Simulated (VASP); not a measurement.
# AlN (P6_3mc) in VASP: single point with PBE

Aim: the single point of AlN with PBE.

All numbers are computed with VASP 6.6.1; they aren't measurements. Logs are shortened: lines on timing, memory, paths and dates and some standing lists are left out, and cuts for length are marked.

### 1 The cell of the first run

It takes space group P6_3mc (No. 186, hexagonal). Conventional cell: a = 3.130 Å, b = 3.130 Å, c = 5.017 Å, α = 90.00°, β = 90.00°, γ = 120.00°. Al (site symmetry 3m) has 4 N at 1.90 to 1.91 Å within 2.5 Å. Within 2.5 Å of N (site symmetry 3m) lie 4 Al at 1.90 to 1.91 Å.

### 2 Single point, PBE

File INCAR:

```
PREC     = Accurate       # precision mode
ENCUT    = 600            # plane-wave cutoff, eV
EDIFF    = 1E-6           # SCF threshold, eV
ISMEAR   = 0              # smearing method
SIGMA    = 0.02           # smearing width, eV
LREAL    = F              # projectors in reciprocal space
LASPH    = T              # aspherical terms in the spheres
NELM     = 120            # most SCF steps
ALGO     = Normal         # electronic algorithm
ISIF     = 2              # what is computed and relaxed
LWAVE    = F              # write WAVECAR
LCHARG   = T              # write CHGCAR
GGA      = PE             # functional
LELF     = T              # ELF
LVHAR    = T            
NBANDS   = 16             # bands
GGA_COMPAT= F
```

File KPOINTS:

```
Automatic mesh
0
Gamma
  9 9 6
```

File POSCAR:

```
AlN
1.0
    3.1297638667      0.0000000000      0.0000000000
   -1.5648819333      2.7104550164      0.0000000000
    0.0000000000      0.0000000000      5.0173206852
Al N
2 2
Direct
    0.3333333333      0.6666666667     -0.0022711167
    0.6666666667      0.3333333333      0.4977288833
    0.3333333333      0.6666666667      0.3792711167
    0.6666666667      0.3333333333      0.8792711167
```

Potentials or basis: VASP PAW PBE potentials, release 64 (Al, N).

Run with:

```bash
cat potpaw_PBE.64/Al/POTCAR potpaw_PBE.64/N/POTCAR > POTCAR
mpirun -np 1 vasp_std > vasp.out
```

OUTCAR:

```text
PREC = Accurate
   ENCUT = 600
   EDIFF = 1E-6
   ISMEAR = 0
   LREAL = F
   LASPH = T
   NELM = 120
   ISIF = 2
   GGA = PE

 ion  position               nearest neighbor table
   1  0.333  0.667  0.998-   4 1.90   4 1.90   4 1.90   3 1.91   2 3.09   2 3.09   2 3.09   2 3.09
                             2 3.09   2 3.09
   2  0.667  0.333  0.498-   3 1.90   3 1.90   3 1.90   4 1.91   1 3.09   1 3.09   1 3.09   1 3.09
                             1 3.09   1 3.09
   3  0.333  0.667  0.379-   2 1.90   2 1.90   2 1.90   1 1.91
   4  0.667  0.333  0.879-   1 1.90   1 1.90   1 1.90   2 1.91

  LATTYP: Found a hexagonal cell.
 ALAT       =     3.1297638667
 C/A-ratio  =     1.6030987956

  Lattice vectors:

 A1 = (   3.1297638667,   0.0000000000,   0.0000000000)
 A2 = (  -1.5648819333,   2.7104550164,   0.0000000000)
 A3 = (   0.0000000000,   0.0000000000,   5.0173206852)

Analysis of symmetry for initial positions (statically):
=====================================================================
 Subroutine PRICEL returns:
 Original cell was already a primitive cell.

 Routine SETGRP: Setting up the symmetry group for a
 hexagonal supercell.

 Subroutine GETGRP returns: Found 12 space group operations
 (whereof  6 operations were pure point group operations)
 out of a pool of 24 trial point group operations.

The static configuration has the point symmetry C_3v.
 The point group associated with its full space group is C_6v.

Analysis of symmetry for dynamics (positions and initial velocities):
=====================================================================
 Subroutine PRICEL returns:
 Original cell was already a primitive cell.

 Routine SETGRP: Setting up the symmetry group for a
 hexagonal supercell.

 Subroutine GETGRP returns: Found 12 space group operations
 (whereof  6 operations were pure point group operations)
 out of a pool of 24 trial point group operations.

The dynamic configuration has the point symmetry C_3v.
 The point group associated with its full space group is C_6v.

 Subroutine INISYM returns: Found 12 space group operations
 (whereof  6 operations are pure point group operations),
 and found     1 'primitive' translations

----------------------------------------------------------------------------------------

                                     Primitive cell

  volume of cell :      42.5624

  direct lattice vectors                    reciprocal lattice vectors
     3.129763867  0.000000000  0.000000000     0.319512923  0.184470872  0.000000000
    -1.564881933  2.710455016  0.000000000     0.000000000  0.368941744  0.000000000
     0.000000000  0.000000000  5.017320685     0.000000000  0.000000000  0.199309564

  length of vectors
     3.129763867  3.129763867  5.017320685     0.368941744  0.368941744  0.199309564

  position of ions in fractional coordinates (direct lattice)
     0.333333333  0.666666667  0.997728883
     0.666666667  0.333333333  0.497728883
     0.333333333  0.666666667  0.379271117
     0.666666667  0.333333333  0.879271117

  ion indices of the primitive-cell ions
   primitive index   ion index
                 1           1
                 2           2
                 3           3
                 4           4

----------------------------------------------------------------------------------------

 KPOINTS: Automatic mesh

Automatic generation of k-mesh.
 Grid dimensions read from file:
 generate k-points for:    9    9    6

 Generating k-lattice:

  Cartesian coordinates                     Fractional coordinates (reciprocal lattice)
     0.035501436  0.020496764  0.000000000     0.111111111  0.000000000  0.000000000
     0.000000000  0.040993527  0.000000000     0.000000000  0.111111111  0.000000000
     0.000000000  0.000000000  0.033218261     0.000000000  0.000000000  0.166666667

  Length of vectors
     0.040993527  0.040993527  0.033218261

  Shift w.r.t. Gamma in fractional coordinates (k-lattice)
     0.000000000  0.000000000  0.000000000

 Subroutine IBZKPT returns following result:
 ===========================================

 Found     48 irreducible k-points:

 Following reciprocal coordinates:
            Coordinates               Weight
  0.000000  0.000000  0.000000      1.000000
  0.111111 -0.000000  0.000000      6.000000
  0.222222  0.000000  0.000000      6.000000
  0.333333 -0.000000  0.000000      6.000000
  0.444444  0.000000  0.000000      6.000000
  0.111111  0.111111  0.000000      6.000000
[... 16 lines left out ...]
  0.333333  0.222222  0.166667     24.000000
  0.333333  0.333333  0.166667      4.000000
 [... further k-points ...]
   k-points           NKPTS =     48   k-points in BZ     NKDIM =     48   number of bands    NBANDS=     16
   number of dos      NEDOS =    301   number of ions     NIONS =      4
   total plane-waves  NPLWV =  31360
   dimension x,y,z NGX =    28 NGY =   28 NGZ =   40
   dimension x,y,z NGXF=    56 NGYF=   56 NGZF=   80
   ions per type =               2   2
   NGX,Y,Z   is equivalent  to a cutoff of  14.87, 14.87, 13.25 a.u.
   NGXF,Y,Z  is equivalent  to a cutoff of  29.75, 29.75, 26.51 a.u.
 SYSTEM =  unknown system
   PREC   = accura    normal or accurate (medium, high low for compatibility)
   ISTART =      0    job   : 0-new  1-cont  2-samecut
   ICHARG =      2    charge: 1-file 2-atom 10-const
   ISPIN  =      1    spin polarized calculation?
   LNONCOLLINEAR =      F non collinear calculations
   LSORBIT =      F    spin-orbit coupling
   LASPH  =      T    aspherical Exc in radial PAW
   ENCUT  =  600.0 eV  44.10 Ry    6.64 a.u.   6.25  6.25 10.02*2*pi/ulx,y,z
   NELM   =    120;   NELMIN=  2; NELMDL= -5     # of ELM steps
   EDIFF  = 0.1E-05   stopping-criterion for ELM
   LREAL  =      F    real-space projection
   EDIFFG = 0.1E-04   stopping-criterion for IOM
   NSW    =      0    number of steps for IOM
   IBRION =     -1    ionic relax: 0-MD 1-quasi-New 2-CG
   NFREE  =      0    steps in history (QN), initial steepest desc. (CG)
   ISIF   =      2    stress and relaxation
   ISYM   =      2    0-nonsym 1-usesym 2-fastsym
   POTIM  = 0.5000    time-step for ionic-motion
   TEBEG  =    0.0;   TEEND  =   0.0 temperature during run
   PSTRESS=    0.0 pullay stress
   NELECT =      16.0000    total number of electrons
   NUPDOWN=      -1.0000    fix difference up-down
   EMIN   =  10.00;   EMAX   =-10.00  energy-range for DOS
   EFERMI =   0.00;   METHOD = LEGACY
   ISMEAR =     0;   SIGMA  =   0.02  broadening in eV -4-tet -1-fermi 0-gaus
   EFERMI_NEDOS =   21; number of points for ismear=-14 and -15
   IALGO  =     38    algorithm
   IMIX   =      4    mixing-type and parameters
     AMIX     =   0.40;   BMIX     =  1.00
     AMIX_MAG =   1.60;   BMIX_MAG =  1.00
  volume/ion in A,a.u.               =      10.64        71.81
  Fermi-wavevector in a.u.,A,eV,Ry     =   1.181516  2.232742 18.993462  1.395980
  Thomas-Fermi vector in A             =   2.317788
   LORBIT       =      0    0 simple, 1 ext, 2 COOP (PROOUT), +10 PAW based schemes
   GGA     = PE    functional components
   LHFCALC =     F    Hartree Fock is set to
   AEXX    =    0.0000 exact exchange contribution
   IVDW    =     0    specifies the selected vdW correction
   LEPSILON=     F    determine dielectric tensor
   LRPA    =     F    only Hartree local field effects (RPA)
 non-spin polarized calculation
 Gauss-broadening in eV      SIGMA  =   0.02
  energy-cutoff  :      600.00
  volume of cell :       42.56
 maximum number of plane-waves:      1448
 NGX is ok and might be reduce to    28

 number of electron      16.0000000 magnetization

 Free energy of the ion-electron system (eV)
  ---------------------------------------------------
  ext. energy  EPLUGINS =         0.00000000
  ---------------------------------------------------
  free energy    TOTEN  =       -29.78356480 eV

  energy without entropy =      -29.78356480  energy(sigma->0) =      -29.78356480

 E-fermi :   6.1374     XC(G=0): -10.8289

 val. band max:        5.9682344691   @ k =   0.0000   0.0000   0.0000
 cond. band min:      10.0153447037   @ k =   0.0000   0.0000   0.0000
 fundamental gap:      4.0471102346
 Fermi energy:         6.1373621799

 k-point     1 :       0.0000    0.0000    0.0000
  band No.  band energies     occupation
      1      -9.1025      2.00000
      2      -7.0187      2.00000
      3       0.0605      2.00000
      4       5.1225      2.00000
      5       5.1225      2.00000
      6       5.7653      2.00000
[... 8 lines left out ...]
     15      18.9377      0.00000
     16      18.9377      0.00000

 k-point     2 :       0.1111   -0.0000    0.0000
  band No.  band energies     occupation
      1      -8.9492      2.00000
      2      -6.9329      2.00000
      3       0.2445      2.00000
      4       4.4256      2.00000
      5       4.9288      2.00000
      6       5.0849      2.00000
[... 8 lines left out ...]
     15      18.8089      0.00000
     16      18.9738      0.00000

 k-point     3 :       0.2222    0.0000    0.0000
  band No.  band energies     occupation
      1      -8.5146      2.00000
      2      -6.7179      2.00000
      3       0.7787      2.00000
      4       2.9433      2.00000
      5       3.8388      2.00000
      6       4.5290      2.00000
[... 8 lines left out ...]
     15      17.9749      0.00000
     16      18.7833      0.00000

 k-point     4 :       0.3333   -0.0000    0.0000
  band No.  band energies     occupation
      1      -7.8901      2.00000
      2      -6.5102      2.00000
      3       1.5113      2.00000
      4       1.6183      2.00000
      5       2.6762      2.00000
      6       4.1561      2.00000
[... 8 lines left out ...]
     15      17.8693      0.00000
     16      20.1886      0.00000
[... 324 lines left out ...]
 k-point    22 :       0.2222    0.2222    0.1667
  band No.  band energies     occupation
      1      -7.4940      2.00000
      2      -6.5225      2.00000
      3       1.4331      2.00000
      4       1.6720      2.00000
      5       2.9249      2.00000
      6       3.3430      2.00000
[... 8 lines left out ...]
     15      18.0302      0.00000
     16      20.7379      0.00000

 k-point    23 :       0.3333    0.2222    0.1667
  band No.  band energies     occupation
      1      -6.9906      2.00000
      2      -6.5123      2.00000
      3       1.0431      2.00000
      4       1.7014      2.00000
      5       2.5136      2.00000
      6       3.5136      2.00000
[... 8 lines left out ...]
     15      18.6021      0.00000
     16      20.5582      0.00000

 k-point    24 :       0.3333    0.3333    0.1667
  band No.  band energies     occupation
      1      -6.6601      2.00000
      2      -6.6601      2.00000
      3       1.3531      2.00000
      4       1.8356      2.00000
      5       1.8356      2.00000
      6       3.3252      2.00000
[... 8 lines left out ...]
     15      18.9205      0.00000
     16      20.8055      0.00000

 [... further k-points ...]

------------------------ aborting loop because EDIFF is reached ----------------------------------------

  FORCE on cell =-STRESS in cart. coord.  units (eV):
  Direction    XX          YY          ZZ          XY          YZ          ZX
  --------------------------------------------------------------------------------------
  -------------------------------------------------------------------------------------
  Total       -0.0819492     -0.0819492     -0.0693486     -0.0000000     -0.0000000      0.0000000
  in kB       -3.0848186     -3.0848186     -2.6104955     -0.0000000     -0.0000000      0.0000000
  external PRESSURE =      -2.9267109 kB  Pullay stress =       0.0000000 kB

 VOLUME and BASIS-vectors are now :
 -----------------------------------------------------------------------------
  energy-cutoff  :      600.00
  volume of cell :       42.56
      direct lattice vectors                 reciprocal lattice vectors
     3.129763867  0.000000000  0.000000000     0.319512923  0.184470872  0.000000000
    -1.564881933  2.710455016  0.000000000     0.000000000  0.368941744  0.000000000
     0.000000000  0.000000000  5.017320685     0.000000000  0.000000000  0.199309564

 POSITION                                       TOTAL-FORCE (eV/Angst)
 -----------------------------------------------------------------------------------
     -0.00000      1.80697      5.00593        -0.000000      0.000000      0.000765
      1.56488      0.90349      2.49727        -0.000000      0.000000      0.000765
     -0.00000      1.80697      1.90292        -0.000000     -0.000000     -0.000765
      1.56488      0.90349      4.41159         0.000000      0.000000     -0.000765
 -----------------------------------------------------------------------------------
    total drift:                               -0.000000      0.000000      0.000446

  FREE ENERGIE OF THE ION-ELECTRON SYSTEM (eV)
  ---------------------------------------------------
  free  energy   TOTEN  =       -29.7835648047 eV

  energy  without entropy=      -29.7835648047  energy(sigma->0) =      -29.78356480
```

Wall time 30 s (1 thread of Intel Xeon 8481C, shared host); peak memory 0.19 GiB.

Results:

```
Free energy            : -29.7836 eV
Pressure               : -0.3 GPa
Band gap on the k mesh : 4.05 eV
```
